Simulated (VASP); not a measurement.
# SbAu (zincblende type) (F-43m) in VASP: single point with PBEsol

Aim: the single point of SbAu (zincblende type) with PBEsol.

All numbers are computed with VASP 6.6.1; they aren't measurements. Logs are shortened: lines on timing, memory, paths and dates and some standing lists are left out, and cuts for length are marked.

### Step 1. The cell of the first run

Symmetry: F-43m, No. 216, cubic system. Conventional cell: a = 6.138 Å, b = 6.138 Å, c = 6.138 Å, α = 90.00°, β = 90.00°, γ = 90.00°. Within 3.5 Å of Au (site symmetry -43m) lie 4 Sb at 2.66 Å. Within 3.5 Å of Sb (site symmetry -43m) lie 4 Au at 2.66 Å.

### Step 2. Single point, PBEsol (28.90 Å³/atom)

The input, INCAR:

```
SYSTEM = SbAu
  PREC = Accurate
  ENCUT = 500
  EDIFF = 1E-6
  ISMEAR = -1
  SIGMA = 0.08
  LREAL = .FALSE.
  LASPH = .TRUE.
  NELM = 120
  ALGO = Normal
  ISIF = 2
  LWAVE = .FALSE.
  LCHARG = .FALSE.
  GGA = PS
  NBANDS = 15
  GGA_COMPAT = .FALSE.
```

The input, KPOINTS:

```
regular mesh
0
G
  10 10 10
  0 0 0
```

The input, POSCAR:

```
SbAu
1.0
    0.0000000000      3.0688324633      3.0688324633
    3.0688324633      0.0000000000      3.0688324633
    3.0688324633      3.0688324633      0.0000000000
Au Sb
1 1
Direct
    0.0000000000      0.0000000000      0.0000000000
    0.2500000000      0.2500000000      0.2500000000
```

Potentials or basis: VASP PAW PBE potentials, release 64 (Au, Sb).

Started as:

```bash
cat potpaw_PBE.64/Au/POTCAR potpaw_PBE.64/Sb/POTCAR > POTCAR
mpirun -np 1 vasp_std > vasp.out
```

OUTCAR:

```text
SYSTEM = SbAu
   PREC = Accurate
   ENCUT = 500
   EDIFF = 1E-6
   ISMEAR = -1
   LREAL = .FALSE.
   LASPH = .TRUE.
   NELM = 120
   ISIF = 2
   GGA = PS

 ion  position               nearest neighbor table
   1  0.000  0.000  0.000-   2 2.66   2 2.66   2 2.66   2 2.66
   2  0.250  0.250  0.250-   1 2.66   1 2.66   1 2.66   1 2.66

  LATTYP: Found a face centered cubic cell.
 ALAT       =     6.1376649266

  Lattice vectors:

 A1 = (   0.0000000000,   3.0688324633,   3.0688324633)
 A2 = (   3.0688324633,   0.0000000000,   3.0688324633)
 A3 = (   3.0688324633,   3.0688324633,   0.0000000000)

Analysis of symmetry for initial positions (statically):
=====================================================================
 Subroutine PRICEL returns:
 Original cell was already a primitive cell.

 Routine SETGRP: Setting up the symmetry group for a
 face centered cubic supercell.

 Subroutine GETGRP returns: Found 24 space group operations
 (whereof 24 operations were pure point group operations)
 out of a pool of 48 trial point group operations.

The static configuration has the point symmetry T_d .

Analysis of symmetry for dynamics (positions and initial velocities):
=====================================================================
 Subroutine PRICEL returns:
 Original cell was already a primitive cell.

 Routine SETGRP: Setting up the symmetry group for a
 face centered cubic supercell.

 Subroutine GETGRP returns: Found 24 space group operations
 (whereof 24 operations were pure point group operations)
 out of a pool of 48 trial point group operations.

The dynamic configuration has the point symmetry T_d .

 Subroutine INISYM returns: Found 24 space group operations
 (whereof 24 operations are pure point group operations),
 and found     1 'primitive' translations

----------------------------------------------------------------------------------------

                                     Primitive cell

  volume of cell :      57.8029

  direct lattice vectors                    reciprocal lattice vectors
     0.000000000  3.068832463  3.068832463    -0.162928412  0.162928412  0.162928412
     3.068832463  0.000000000  3.068832463     0.162928412 -0.162928412  0.162928412
     3.068832463  3.068832463  0.000000000     0.162928412  0.162928412 -0.162928412

  length of vectors
     4.339984490  4.339984490  4.339984490     0.282200288  0.282200288  0.282200288

  position of ions in fractional coordinates (direct lattice)
     0.000000000  0.000000000  0.000000000
     0.250000000  0.250000000  0.250000000

  ion indices of the primitive-cell ions
   primitive index   ion index
                 1           1
                 2           2

----------------------------------------------------------------------------------------

 KPOINTS: regular mesh

Automatic generation of k-mesh.
 Grid dimensions read from file:
 generate k-points for:   10   10   10

 Generating k-lattice:

  Cartesian coordinates                     Fractional coordinates (reciprocal lattice)
    -0.016292841  0.016292841  0.016292841     0.100000000  0.000000000  0.000000000
     0.016292841 -0.016292841  0.016292841     0.000000000  0.100000000  0.000000000
     0.016292841  0.016292841 -0.016292841     0.000000000  0.000000000  0.100000000

  Length of vectors
     0.028220029  0.028220029  0.028220029

  Shift w.r.t. Gamma in fractional coordinates (k-lattice)
     0.000000000  0.000000000  0.000000000

 Subroutine IBZKPT returns following result:
 ===========================================

 Found     47 irreducible k-points:

 Following reciprocal coordinates:
            Coordinates               Weight
  0.000000  0.000000  0.000000      1.000000
  0.100000  0.000000  0.000000      8.000000
  0.200000  0.000000  0.000000      8.000000
  0.300000  0.000000  0.000000      8.000000
  0.400000  0.000000  0.000000      8.000000
  0.500000  0.000000  0.000000      4.000000
[... 16 lines left out ...]
  0.300000  0.300000  0.000000      6.000000
  0.400000  0.300000  0.000000     24.000000
 [... further k-points ...]
   k-points           NKPTS =     47   k-points in BZ     NKDIM =     47   number of bands    NBANDS=     15
   number of dos      NEDOS =    301   number of ions     NIONS =      2
   total plane-waves  NPLWV =  32768
   dimension x,y,z NGX =    32 NGY =   32 NGZ =   32
   dimension x,y,z NGXF=    64 NGYF=   64 NGZF=   64
   ions per type =               1   1
   NGX,Y,Z   is equivalent  to a cutoff of  12.26, 12.26, 12.26 a.u.
   NGXF,Y,Z  is equivalent  to a cutoff of  24.52, 24.52, 24.52 a.u.
 SYSTEM =  SbAu
   PREC   = accura    normal or accurate (medium, high low for compatibility)
   ISTART =      0    job   : 0-new  1-cont  2-samecut
   ICHARG =      2    charge: 1-file 2-atom 10-const
   ISPIN  =      1    spin polarized calculation?
   LNONCOLLINEAR =      F non collinear calculations
   LSORBIT =      F    spin-orbit coupling
   LASPH  =      T    aspherical Exc in radial PAW
   ENCUT  =  500.0 eV  36.75 Ry    6.06 a.u.   7.91  7.91  7.91*2*pi/ulx,y,z
   NELM   =    120;   NELMIN=  2; NELMDL= -5     # of ELM steps
   EDIFF  = 0.1E-05   stopping-criterion for ELM
   LREAL  =      F    real-space projection
   EDIFFG = 0.1E-04   stopping-criterion for IOM
   NSW    =      0    number of steps for IOM
   IBRION =     -1    ionic relax: 0-MD 1-quasi-New 2-CG
   NFREE  =      0    steps in history (QN), initial steepest desc. (CG)
   ISIF   =      2    stress and relaxation
   ISYM   =      2    0-nonsym 1-usesym 2-fastsym
   POTIM  = 0.5000    time-step for ionic-motion
   TEBEG  =    0.0;   TEEND  =   0.0 temperature during run
   PSTRESS=    0.0 pullay stress
   NELECT =      16.0000    total number of electrons
   NUPDOWN=      -1.0000    fix difference up-down
   EMIN   =  10.00;   EMAX   =-10.00  energy-range for DOS
   EFERMI =   0.00;   METHOD = LEGACY
   ISMEAR =    -1;   SIGMA  =   0.08  broadening in eV -4-tet -1-fermi 0-gaus
   EFERMI_NEDOS =   21; number of points for ismear=-14 and -15
   IALGO  =     38    algorithm
   IMIX   =      4    mixing-type and parameters
     AMIX     =   0.40;   BMIX     =  1.00
     AMIX_MAG =   1.60;   BMIX_MAG =  1.00
  volume/ion in A,a.u.               =      28.90       195.04
  Fermi-wavevector in a.u.,A,eV,Ry     =   1.066919  2.016185 15.487746  1.138317
  Thomas-Fermi vector in A             =   2.202519
   LORBIT       =      0    0 simple, 1 ext, 2 COOP (PROOUT), +10 PAW based schemes
   GGA     = PS    functional components
   LHFCALC =     F    Hartree Fock is set to
   AEXX    =    0.0000 exact exchange contribution
   IVDW    =     0    specifies the selected vdW correction
   LEPSILON=     F    determine dielectric tensor
   LRPA    =     F    only Hartree local field effects (RPA)
 non-spin polarized calculation
  energy-cutoff  :      500.00
  volume of cell :       57.80
 maximum number of plane-waves:      1479
   NGX = 15   NGY = 15   NGZ = 15

 number of electron      15.9999998 magnetization

 Free energy of the ion-electron system (eV)
  ---------------------------------------------------
  ext. energy  EPLUGINS =         0.00000000
  ---------------------------------------------------
  free energy    TOTEN  =        -8.14048613 eV

  energy without entropy =       -8.11282946  energy(sigma->0) =       -8.12665779

 E-fermi :   5.1942     XC(G=0):  -9.6804

 val. band max:        5.1786364121   @ k =   0.5000   0.3000   0.1000
 cond. band min:       5.2621175718   @ k =   0.3000   0.3000   0.0000
 fundamental gap:      0.0834811598
 Fermi energy:         5.1941526461

 k-point     1 :       0.0000    0.0000    0.0000
  band No.  band energies     occupation
      1      -5.6735      2.00000
      2      -0.1464      2.00000
      3      -0.1464      2.00000
      4      -0.1464      2.00000
      5       0.8908      2.00000
      6       0.8908      2.00000
      7       7.5856      0.00000
      8       8.0611      0.00000
      9       8.0611      0.00000
     10       8.0611      0.00000
     11      10.7152      0.00000
     12      10.7152      0.00000
     13      10.7152      0.00000
     14      12.7292      0.00000
     15      15.8787      0.00000

 k-point     2 :       0.1000    0.0000    0.0000
  band No.  band energies     occupation
      1      -5.5884      2.00000
      2      -0.1673      2.00000
      3      -0.1204      2.00000
      4      -0.1204      2.00000
      5       0.8845      2.00000
      6       0.8845      2.00000
      7       6.4671      0.00000
      8       7.8202      0.00000
      9       7.8202      0.00000
     10       8.4900      0.00000
     11      10.7877      0.00000
     12      10.9726      0.00000
     13      10.9726      0.00000
     14      13.5721      0.00000
     15      15.3585      0.00000

 k-point     3 :       0.2000    0.0000    0.0000
  band No.  band energies     occupation
      1      -5.3514      2.00000
      2      -0.1978      2.00000
      3      -0.0556      2.00000
      4      -0.0556      2.00000
      5       0.8762      2.00000
      6       0.8762      2.00000
      7       4.8482      1.97388
      8       7.3150      0.00000
      9       7.3150      0.00000
     10       8.4724      0.00000
     11      11.4510      0.00000
     12      11.4510      0.00000
     13      11.5600      0.00000
     14      13.9715      0.00000
     15      15.0205      0.00000

 k-point     4 :       0.3000    0.0000    0.0000
  band No.  band energies     occupation
      1      -5.0246      2.00000
      2      -0.1540      2.00000
      3       0.0135      2.00000
      4       0.0135      2.00000
      5       0.8874      2.00000
      6       0.8874      2.00000
      7       3.2714      2.00000
      8       6.8084      0.00000
      9       6.8084      0.00000
     10       8.3145      0.00000
     11      11.7431      0.00000
     12      11.7431      0.00000
     13      12.7035      0.00000
     14      13.7019      0.00000
     15      15.3076      0.00000
[... 307 lines left out ...]
 k-point    22 :      -0.2000    0.2000    0.0000
  band No.  band energies     occupation
      1      -4.9093      2.00000
      2      -0.1812      2.00000
      3       0.0600      2.00000
      4       0.0638      2.00000
      5       0.8186      2.00000
      6       0.9477      2.00000
      7       3.5415      2.00000
      8       4.7975      1.98605
      9       6.8999      0.00000
     10       9.6499      0.00000
     11      11.2856      0.00000
     12      11.9014      0.00000
     13      12.1200      0.00000
     14      14.3928      0.00000
     15      16.2083      0.00000

 k-point    23 :       0.3000    0.3000    0.0000
  band No.  band energies     occupation
      1      -4.7907      2.00000
      2      -0.4603      2.00000
      3       0.2475      2.00000
      4       0.2475      2.00000
      5       0.7710      2.00000
      6       0.9705      2.00000
      7       3.7271      2.00000
      8       5.2621      0.59905
      9       5.2621      0.59905
     10       8.7968      0.00000
     11       9.8689      0.00000
     12      14.1005      0.00000
     13      14.1245      0.00000
     14      14.1245      0.00000
     15      16.6336      0.00000

 k-point    24 :       0.4000    0.3000    0.0000
  band No.  band energies     occupation
      1      -4.5443      2.00000
      2      -0.4601      2.00000
      3       0.3364      2.00000
      4       0.3406      2.00000
      5       0.8518      2.00000
      6       0.9826      2.00000
      7       2.8889      2.00000
      8       4.6757      1.99694
      9       4.9254      1.93282
     10       9.0217      0.00000
     11       9.8731      0.00000
     12      13.6980      0.00000
     13      14.4853      0.00000
     14      15.8489      0.00000
     15      16.9076      0.00000

 [... further k-points ...]

------------------------ aborting loop because EDIFF is reached ----------------------------------------

  FORCE on cell =-STRESS in cart. coord.  units (eV):
  Direction    XX          YY          ZZ          XY          YZ          ZX
  --------------------------------------------------------------------------------------
  -------------------------------------------------------------------------------------
  Total       -0.3797815     -0.3797815     -0.3797815      0.0000000      0.0000000      0.0000000
  in kB      -10.5267633    -10.5267633    -10.5267633      0.0000000      0.0000000      0.0000000
  external PRESSURE =     -10.5267633 kB  Pullay stress =       0.0000000 kB

 VOLUME and BASIS-vectors are now :
 -----------------------------------------------------------------------------
  energy-cutoff  :      500.00
  volume of cell :       57.80
      direct lattice vectors                 reciprocal lattice vectors
     0.000000000  3.068832463  3.068832463    -0.162928412  0.162928412  0.162928412
     3.068832463  0.000000000  3.068832463     0.162928412 -0.162928412  0.162928412
     3.068832463  3.068832463  0.000000000     0.162928412  0.162928412 -0.162928412

 POSITION                                       TOTAL-FORCE (eV/Angst)
 -----------------------------------------------------------------------------------
      0.00000      0.00000      0.00000        -0.000000     -0.000000     -0.000000
      1.53442      1.53442      1.53442         0.000000      0.000000      0.000000
 -----------------------------------------------------------------------------------
    total drift:                               -0.000000     -0.000000     -0.000000

  FREE ENERGIE OF THE ION-ELECTRON SYSTEM (eV)
  ---------------------------------------------------
  free  energy   TOTEN  =        -8.1404861251 eV

  energy  without entropy=       -8.1128294594  energy(sigma->0) =       -8.12665779
```

Wall time 19 s (1 thread of Intel Xeon 8481C, shared host); peak memory 0.2 GiB.

What came out:

```
Free energy            : -8.1405 eV
Pressure               : -1.1 GPa
Band gap on the k mesh : zero (bands 8 and 9 overlap by 3.91 eV)
```

Levels at points of the mesh, in eV from the Fermi level:
```csv
k point,band 4,band 5,band 6,band 7,band 8,band 9,band 10,band 11,band 12,band 13
"(0.00, 0.00, 0.00)",-5.34,-4.30,-4.30,2.39,2.87,2.87,2.87,5.52,5.52,5.52
"(0.50, 0.00, 0.00)",-4.87,-4.26,-4.26,-3.89,1.12,1.12,2.97,6.60,6.60,7.68
"(0.50, 0.50, 0.00)",-4.64,-4.18,-3.81,-3.68,-0.96,-0.96,3.68,3.84,11.00,11.43
```

Caveat: the PAW data sets were made with another functional, which shifts forces and pressure a little; spin-orbit coupling is left out, which moves the levels of the heavy elements.

The gap in the log of VASP goes by the Fermi energy; the results here count the filled bands.